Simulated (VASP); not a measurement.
Here is a VASP 6.6.1 calculation.

File INCAR:

```
ALGO = Fast
EDIFF = 1E-8
ENCUT = 520
GGA = PS
IBRION = 8
ISIF = 2
ISMEAR = -1
LASPH = T
LCHARG = F
LREAL = F
LWAVE = F
NELM = 80
NSW = 1
PREC = Accurate
SIGMA = 0.15
```

The input KPOINTS:

```
k-points
0
Gamma
  12 12 12
```

Contents of POSCAR:

```
InSb
1.0
    0.0000000000      3.1443319676      3.1443319676
    3.1443319676      0.0000000000      3.1443319676
    3.1443319676      3.1443319676      0.0000000000
In Sb
1 1
Direct
    0.0000000000      0.0000000000      0.0000000000
    0.7500000000      0.7500000000      0.7500000000
```

Potentials or basis: VASP PAW PBE potentials, release 64 (In_d, Sb).

Command:

```sh
$ cat potpaw_PBE.64/In_d/POTCAR potpaw_PBE.64/Sb/POTCAR > POTCAR
$ mpirun -np 1 vasp_std > vasp.out
```

Problem. Predict the highest phonon frequency at Γ, LO-TO splitting left out.

Solution. 200 cm⁻¹.

Phonon frequencies in cm⁻¹ (negative: imaginary):
```csv
q point,frequencies
"(0.000, 0.000, 0.000)",0 0 0 200 200 200
```

Caveat: the cell stands under pressure or tension, which shifts response properties.

Time and hardware: the PBEsol phonon run behind this took 17 min on one MPI rank of virtual AMD Turin. The host was shared with other jobs, which can slow a run.
